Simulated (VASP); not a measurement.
RaSi2:

```xyz
3
Lattice="4.1330 0.0000 0.0000 -2.0665 3.5793 0.0000 0.0000 0.0000 5.5070" Properties=species:S:1:pos:R:3 pbc="T T T"
Ra    0.0000    0.0000    0.0000
Si    0.0000    2.3862    2.4399
Si    2.0665    1.1931    3.0671
```

| Quantity | Value |
| --- | --- |
| Program | VASP 6.6.1 |
| Task | relaxation of shape and atoms at fixed volume |
| Functional | PBE |
| Potentials or basis | VASP PAW PBE potentials, release 64 (Ra_sv, Si) |
| Cutoff | 600 eV |
| k mesh | 10 × 10 × 6 |
| Occupations | gaussian, width 0.05 eV |
| Spin | no spin polarisation |

At the start: pressure -0.2 GPa; volume 27.16 Å³/atom.

Problem. How do energy, volume and symmetry change on relaxing?

Solution. Over 10 steps the energy falls by 2.4 meV/atom; space group P-3m1 (No. 164, to 0.1 Å) before and after.

Step by step:
| step | energy change (eV) | largest force (eV/Å) | pressure (GPa) | volume (Å³) |
| --- | --- | --- | --- | --- |
| 1 | 0.0000 | 0.0655 | -0.21 | 81.47 |
| 2 | -0.0024 | 0.0751 | -0.17 | 81.47 |
| 3 | -0.0041 | 0.0954 | -0.04 | 81.47 |
| 4 | -0.0053 | 0.0740 | -0.07 | 81.47 |
| 5 | -0.0069 | 0.0269 | 0.00 | 81.47 |
| 6 | -0.0036 | 0.1525 | 0.24 | 81.47 |
| 7 | -0.0070 | 0.0138 | 0.07 | 81.47 |
| 8 | -0.0071 | 0.0006 | 0.19 | 81.47 |
| 9 | -0.0071 | 0.0035 | 0.12 | 81.47 |
| 10 | -0.0071 | 0.0007 | 0.07 | 81.47 |

Final structure:
```
Ra Si
1.0
     4.09914    0.00000    0.00000
    -2.04957    3.54996    0.00000
     0.00000    0.00000    5.59847
Ra Si
1 2
Cartesian
  0.0000 0.0000 0.0000
  0.0000 2.3666 2.4393
  2.0496 1.1833 3.1591
```

The PBE cell relaxation behind this (3 atoms in its input) took 5.3 min of wall time on one MPI rank of Intel Xeon Platinum 8488C (Sapphire Rapids). Command: `mpirun -np 1 vasp_std > vasp.out`. The host was shared with other jobs, which can slow a run.
